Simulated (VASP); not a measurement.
# ZrSi10N16 (a cell with a defect) in VASP: a series of runs

Runs on ZrSi10N16 (a cell with a defect). Level: PBE. Tasks: single point.

All numbers are computed with VASP 6.6.1; they aren't measurements. Logs are shortened: lines on timing, memory, paths and dates and some standing lists are left out, and cuts for length are marked.

## (1) The cell of the first run

The cell holds a defect, 27 atoms: a = 7.663 Å, b = 7.663 Å, c = 5.852 Å, α = 90.00°, β = 90.00°, γ = 120.00°.

## (2) Single point, PBE

Input file INCAR:

```
ALGO = Normal ; EDIFF = 1E-6
ENCUT = 520 ; GGA = PE
GGA_COMPAT = False ; ISIF = 2
ISMEAR = -1 ; LASPH = True
LCHARG = False ; LREAL = False
LWAVE = False ; NBANDS = 85
NELECT = 136.0 ; NELM = 120
PREC = Accurate ; SIGMA = 0.01
```

Input file KPOINTS:

```
k-points
0
Gamma
  1 1 1
```

Input file POSCAR:

```
ZrSi10N16
1.0
    7.6633883300      0.0000000000      0.0000000000
   -3.8316941700      6.6366889800      0.0000000000
    0.0000000000      0.0000000000      5.8522780000
Si Zr N
10 1 16
Direct
    0.2312834250      0.8159296023      0.3851336181
    0.8391204113      0.6073463759      0.1246388159
    0.1736749095      0.3992897675      0.3824724321
    0.5931362131      0.7734038789      0.3758560342
    0.7848578229      0.1856683361      0.1246260003
    0.2312744374      0.8159327665      0.8641416214
    0.8169320238      0.5897107747      0.6246362528
    0.1736755450      0.3993119171      0.8667219842
    0.5931407414      0.7734071938      0.8733944286
    0.7578986290      0.1902796717      0.6246249751
    0.3986797718      0.2300749673      0.1245682450
    0.3355582627      0.6579526347      0.3699057017
    0.7105478986      0.3558675127      0.1246615421
    0.9665983003      0.6865274256      0.3789174062
    0.2884938105      0.9245717282      0.1246342023
    0.6724648105      0.7066868757      0.1246232664
    0.3003461507      0.2806375296      0.3971086131
    0.0395042649      0.3374756609      0.1246031033
    0.7095540837      0.0380744074      0.3725292954
    0.3355575836      0.6579619767      0.8793485204
    0.6692089968      0.3451573528      0.6246955459
    0.9665936819      0.6865247134      0.8703562954
    0.3142918947      0.9364442147      0.6246391576
    0.6782557348      0.7203970254      0.6246256586
    0.3003892711      0.2807143751      0.8520292440
    0.0216335340      0.3484626155      0.6245899460
    0.7095661401      0.0380771196      0.8767177499
```

Potentials or basis: VASP PAW PBE potentials, release 64 (Si, Zr_sv, N).

Run with:

```bash
cat potpaw_PBE.64/Si/POTCAR potpaw_PBE.64/Zr_sv/POTCAR potpaw_PBE.64/N/POTCAR > POTCAR
mpirun -np 1 vasp_gam > vasp.out
```

OUTCAR:

```text
EDIFF = 1E-6
   ENCUT = 520
   GGA = PE
   ISIF = 2
   ISMEAR = -1
   LASPH = True
   LREAL = False
   NELECT = 136.0
   NELM = 120
   PREC = Accurate

 ion  position               nearest neighbor table
   1  0.231  0.816  0.385-  23 1.62  15 1.69  12 1.75  14 1.76   6 2.80   4 2.95   3 3.00   2 3.02
                             6 3.05   7 3.09  11 3.16
   2  0.839  0.607  0.125-  13 1.67  14 1.72  22 1.72  16 1.78   7 2.93   7 2.93   6 3.02   1 3.02
                             5 3.04   4 3.12   9 3.12  11 3.16
   3  0.174  0.399  0.382-  17 1.63  12 1.74  26 1.75  18 1.75   8 2.83   5 2.99   1 3.00   8 3.02
                            11 3.03   4 3.06  10 3.10
   4  0.593  0.773  0.376-  12 1.71  24 1.72  19 1.76  16 1.76   9 2.91   9 2.94   1 2.95   3 3.06
                             7 3.08   5 3.11   2 3.12  10 3.14
   5  0.785  0.186  0.125-  13 1.66  18 1.70  19 1.75  27 1.75  10 2.93  10 2.93   3 2.99   8 2.99
                             2 3.04   9 3.11   4 3.11  11 3.14
   6  0.231  0.816  0.864-  23 1.62  15 1.69  20 1.75  22 1.76   1 2.80   9 2.95   8 3.00   2 3.02
                             1 3.05   7 3.09  11 3.16
   7  0.817  0.590  0.625-  21 1.63  22 1.76  14 1.76  24 1.79  10 2.86   2 2.93   2 2.93   9 3.08
                             4 3.08   6 3.09   1 3.09
   8  0.174  0.399  0.867-  25 1.63  20 1.74  26 1.75  18 1.75   3 2.83   5 2.99   6 3.00   3 3.02
                            11 3.03   9 3.06  10 3.10
   9  0.593  0.773  0.873-  20 1.71  24 1.72  27 1.76  16 1.76   4 2.91   4 2.94   6 2.95   8 3.06
                             7 3.08   5 3.11   2 3.12  10 3.14
  10  0.758  0.190  0.625-  21 1.64  26 1.76  27 1.80  19 1.80   7 2.86   5 2.93   5 2.93   8 3.10
                             3 3.10   9 3.14   4 3.14
  11  0.399  0.230  0.125-  17 1.89  25 1.89  15 2.05  13 2.08   8 3.03   3 3.03   5 3.14   6 3.16
                             1 3.16   2 3.16
  12  0.336  0.658  0.370-   4 1.71   3 1.74   1 1.75
  13  0.711  0.356  0.125-   5 1.66   2 1.67  11 2.08
  14  0.967  0.687  0.379-   2 1.72   7 1.76   1 1.76
  15  0.288  0.925  0.125-   6 1.69   1 1.69  11 2.05
  16  0.672  0.707  0.125-   9 1.76   4 1.76   2 1.78
  17  0.300  0.281  0.397-   3 1.63  11 1.89
  18  0.040  0.337  0.125-   5 1.70   3 1.75   8 1.75
  19  0.710  0.038  0.373-   5 1.75   4 1.76  10 1.80
  20  0.336  0.658  0.879-   9 1.71   8 1.74   6 1.75
  21  0.669  0.345  0.625-   7 1.63  10 1.64
  22  0.967  0.687  0.870-   2 1.72   7 1.76   6 1.76
  23  0.314  0.936  0.625-   6 1.62   1 1.62
  24  0.678  0.720  0.625-   9 1.72   4 1.72   7 1.79
  25  0.300  0.281  0.852-   8 1.63  11 1.89
  26  0.022  0.348  0.625-   3 1.75   8 1.75  10 1.76
  27  0.710  0.038  0.877-   5 1.75   9 1.76  10 1.80

  LATTYP: Found a hexagonal cell.
 ALAT       =     7.6633883300
 C/A-ratio  =     0.7636671597

  Lattice vectors:

 A1 = (   7.6633883300,   0.0000000000,   0.0000000000)
 A2 = (  -3.8316941700,   6.6366889800,   0.0000000000)
 A3 = (   0.0000000000,   0.0000000000,   5.8522780000)

Analysis of symmetry for initial positions (statically):
=====================================================================
 Subroutine PRICEL returns:
 Original cell was already a primitive cell.

 Routine SETGRP: Setting up the symmetry group for a
 hexagonal supercell.

 Subroutine GETGRP returns: Found  1 space group operations
 (whereof  1 operations were pure point group operations)
 out of a pool of 24 trial point group operations.

The static configuration has the point symmetry C_1 .

Analysis of symmetry for dynamics (positions and initial velocities):
=====================================================================
 Subroutine PRICEL returns:
 Original cell was already a primitive cell.

 Routine SETGRP: Setting up the symmetry group for a
 hexagonal supercell.

 Subroutine GETGRP returns: Found  1 space group operations
 (whereof  1 operations were pure point group operations)
 out of a pool of 24 trial point group operations.

The dynamic configuration has the point symmetry C_1 .

 Subroutine INISYM returns: Found  1 space group operations
 (whereof  1 operations are pure point group operations),
 and found     1 'primitive' translations

----------------------------------------------------------------------------------------

                                     Primitive cell

  volume of cell :     297.6441

  direct lattice vectors                    reciprocal lattice vectors
     7.663388330  0.000000000  0.000000000     0.130490582  0.075338772  0.000000000
    -3.831694170  6.636688980  0.000000000     0.000000000  0.150677545  0.000000000
     0.000000000  0.000000000  5.852278000     0.000000000  0.000000000  0.170873632

  length of vectors
     7.663388330  7.663388339  5.852278000     0.150677545  0.150677545  0.170873632

  position of ions in fractional coordinates (direct lattice)
     0.231283425  0.815929602  0.385133618
     0.839120411  0.607346376  0.124638816
     0.173674910  0.399289768  0.382472432
     0.593136213  0.773403879  0.375856034
     0.784857823  0.185668336  0.124626000
     0.231274437  0.815932766  0.864141621
[... 19 lines left out ...]
     0.021633534  0.348462615  0.624589946
     0.709566140  0.038077120  0.876717750

  ion indices of the primitive-cell ions
   primitive index   ion index
                 1           1
                 2           2
                 3           3
                 4           4
                 5           5
                 6           6
[... 19 lines left out ...]
                26          26
                27          27

----------------------------------------------------------------------------------------

 KPOINTS: k-points

Automatic generation of k-mesh.
 Grid dimensions read from file:
 generate k-points for:    1    1    1

 Generating k-lattice:

  Cartesian coordinates                     Fractional coordinates (reciprocal lattice)
     0.130490582  0.075338772  0.000000000     1.000000000  0.000000000  0.000000000
     0.000000000  0.150677545  0.000000000     0.000000000  1.000000000  0.000000000
     0.000000000  0.000000000  0.170873632     0.000000000  0.000000000  1.000000000

  Length of vectors
     0.150677545  0.150677545  0.170873632

  Shift w.r.t. Gamma in fractional coordinates (k-lattice)
     0.000000000  0.000000000  0.000000000

 Subroutine IBZKPT returns following result:
 ===========================================

 Found      1 irreducible k-points:

 Following reciprocal coordinates:
            Coordinates               Weight
  0.000000  0.000000  0.000000      1.000000
   k-points           NKPTS =      1   k-points in BZ     NKDIM =      1   number of bands    NBANDS=     85
   number of dos      NEDOS =    301   number of ions     NIONS =     27
   total plane-waves  NPLWV = 172800
   dimension x,y,z NGX =    60 NGY =   60 NGZ =   48
   dimension x,y,z NGXF=   120 NGYF=  120 NGZF=   96
   ions per type =              10   1  16
   NGX,Y,Z   is equivalent  to a cutoff of  13.02, 13.02, 13.64 a.u.
   NGXF,Y,Z  is equivalent  to a cutoff of  26.03, 26.03, 27.27 a.u.
 SYSTEM =  unknown system
   PREC   = accura    normal or accurate (medium, high low for compatibility)
   ISTART =      0    job   : 0-new  1-cont  2-samecut
   ICHARG =      2    charge: 1-file 2-atom 10-const
   ISPIN  =      1    spin polarized calculation?
   LNONCOLLINEAR =      F non collinear calculations
   LSORBIT =      F    spin-orbit coupling
   LASPH  =      T    aspherical Exc in radial PAW
   ENCUT  =  520.0 eV  38.22 Ry    6.18 a.u.  14.25 14.25 10.88*2*pi/ulx,y,z
   NELM   =    120;   NELMIN=  2; NELMDL= -5     # of ELM steps
   EDIFF  = 0.1E-05   stopping-criterion for ELM
   LREAL  =      F    real-space projection
   EDIFFG = 0.1E-04   stopping-criterion for IOM
   NSW    =      0    number of steps for IOM
   IBRION =     -1    ionic relax: 0-MD 1-quasi-New 2-CG
   NFREE  =      0    steps in history (QN), initial steepest desc. (CG)
   ISIF   =      2    stress and relaxation
   ISYM   =      2    0-nonsym 1-usesym 2-fastsym
   POTIM  = 0.5000    time-step for ionic-motion
   TEBEG  =    0.0;   TEEND  =   0.0 temperature during run
   PSTRESS=    0.0 pullay stress
   NELECT =     136.0000    total number of electrons
   NUPDOWN=      -1.0000    fix difference up-down
   EMIN   =  10.00;   EMAX   =-10.00  energy-range for DOS
   EFERMI =   0.00;   METHOD = LEGACY
   ISMEAR =    -1;   SIGMA  =   0.01  broadening in eV -4-tet -1-fermi 0-gaus
   EFERMI_NEDOS =   21; number of points for ismear=-14 and -15
   IALGO  =     38    algorithm
   IMIX   =      4    mixing-type and parameters
     AMIX     =   0.40;   BMIX     =  1.00
     AMIX_MAG =   1.60;   BMIX_MAG =  1.00
  volume/ion in A,a.u.               =      11.02        74.39
  Fermi-wavevector in a.u.,A,eV,Ry     =   1.260923  2.382800 21.632283  1.589928
  Thomas-Fermi vector in A             =   2.394409
   LORBIT       =      0    0 simple, 1 ext, 2 COOP (PROOUT), +10 PAW based schemes
   GGA     = PE    functional components
   LHFCALC =     F    Hartree Fock is set to
   AEXX    =    0.0000 exact exchange contribution
   IVDW    =     0    specifies the selected vdW correction
   LEPSILON=     F    determine dielectric tensor
   LRPA    =     F    only Hartree local field effects (RPA)
 non-spin polarized calculation
  energy-cutoff  :      520.00
  volume of cell :      297.64
 maximum number of plane-waves:      3980
 NGX is ok and might be reduce to    60
   NGX = 29   NGY = 29   NGZ = 21

 number of electron     135.9999999 magnetization

 Free energy of the ion-electron system (eV)
  ---------------------------------------------------
  ext. energy  EPLUGINS =         0.00000000
  ---------------------------------------------------
  free energy    TOTEN  =      -185.31111329 eV

  energy without entropy =     -185.31111329  energy(sigma->0) =     -185.31111329

 E-fermi :   7.0955     XC(G=0): -10.7850

 val. band max:        6.7108569394   @ k =   0.0000   0.0000   0.0000
 cond. band min:       9.8119269393   @ k =   0.0000   0.0000   0.0000
 fundamental gap:      3.1010699999
 Fermi energy:         7.0954812065

 k-point     1 :       0.0000    0.0000    0.0000
  band No.  band energies     occupation
      1     -40.0921      2.00000
      2     -18.6831      2.00000
      3     -18.5716      2.00000
      4     -18.5696      2.00000
      5     -12.1742      2.00000
      6     -10.8665      2.00000
[... 72 lines left out ...]
     79      12.2703      0.00000
     80      12.3758      0.00000
 [bands above 80 left out]

------------------------ aborting loop because EDIFF is reached ----------------------------------------

  FORCE on cell =-STRESS in cart. coord.  units (eV):
  Direction    XX          YY          ZZ          XY          YZ          ZX
  --------------------------------------------------------------------------------------
  -------------------------------------------------------------------------------------
  Total       67.4278249     52.2756551     74.5053954     -3.7802897      0.0031091      0.0003199
  in kB      362.9547513    281.3926955    401.0523443    -20.3487818      0.0167356      0.0017218
  external PRESSURE =     348.4665970 kB  Pullay stress =       0.0000000 kB

 VOLUME and BASIS-vectors are now :
 -----------------------------------------------------------------------------
  energy-cutoff  :      520.00
  volume of cell :      297.64
      direct lattice vectors                 reciprocal lattice vectors
     7.663388330  0.000000000  0.000000000     0.130490582  0.075338772  0.000000000
    -3.831694170  6.636688980  0.000000000     0.000000000  0.150677545  0.000000000
     0.000000000  0.000000000  5.852278000     0.000000000  0.000000000  0.170873632

 POSITION                                       TOTAL-FORCE (eV/Angst)
 -----------------------------------------------------------------------------------
     -1.35398      5.41507      2.25391        -0.005982      0.017201     -0.013287
      4.10334      4.03077      0.72942        -0.009048      0.004728     -0.000237
     -0.19902      2.64996      2.23833        -0.025276      0.027865     -0.012156
      1.58199      5.13284      2.19961         0.009440      0.008035     -0.003142
      5.30325      1.23222      0.72935        -0.009318     -0.018049     -0.000133
     -1.35406      5.41509      5.05720        -0.004452      0.015649      0.013031
[... 19 lines left out ...]
     -1.16942      2.31264      3.65527         0.017160      0.002025      0.001012
      5.29178      0.25271      5.13080         0.004244      0.000057      0.004778
 -----------------------------------------------------------------------------------
    total drift:                                0.000450     -0.000157     -0.000147

  FREE ENERGIE OF THE ION-ELECTRON SYSTEM (eV)
  ---------------------------------------------------
  free  energy   TOTEN  =      -185.3111132916 eV

  energy  without entropy=     -185.3111132916  energy(sigma->0) =     -185.31111329
```

Wall time 77 s (1 thread of Intel Xeon 8481C, shared host); peak memory 0.39 GiB.

Results:

| Property | Result |
| --- | --- |
| Free energy | -185.3111 eV |
| Largest force | 0.093 eV/Å |

Forces on the atoms (eV/Å):
```
Si  -0.006  0.017 -0.013
Si  -0.009  0.005  0.000
Si  -0.025  0.028 -0.012
Si   0.009  0.008 -0.003
Si  -0.009 -0.018  0.000
Si  -0.004  0.016  0.013
Si  -0.004  0.029  0.000
Si  -0.027  0.028  0.013
Si   0.008  0.007  0.003
Si   0.014 -0.035  0.000
Zr   0.081 -0.045 -0.001
N   -0.021 -0.022 -0.005
N    0.014  0.001  0.001
N    0.001  0.003 -0.002
N    0.004 -0.030  0.000
N    0.010  0.003  0.001
N   -0.014  0.003  0.046
N    0.001  0.023 -0.001
N    0.004  0.000 -0.005
N   -0.021 -0.020  0.005
N   -0.018  0.002 -0.001
N    0.002  0.004  0.002
N    0.002 -0.008 -0.001
N    0.002 -0.002  0.000
N   -0.014  0.001 -0.044
N    0.017  0.002  0.001
N    0.004  0.000  0.005
```

Caveat: the k points lie up to 1.07 Å⁻¹ apart, too coarse for converged energies, forces and pressures; the cell carries a net charge on a neutralising background, which shifts energy and pressure; the cell is charged against a uniform background, so pressure and absolute levels hang on convention.

(Continued in part 2 of 2.)
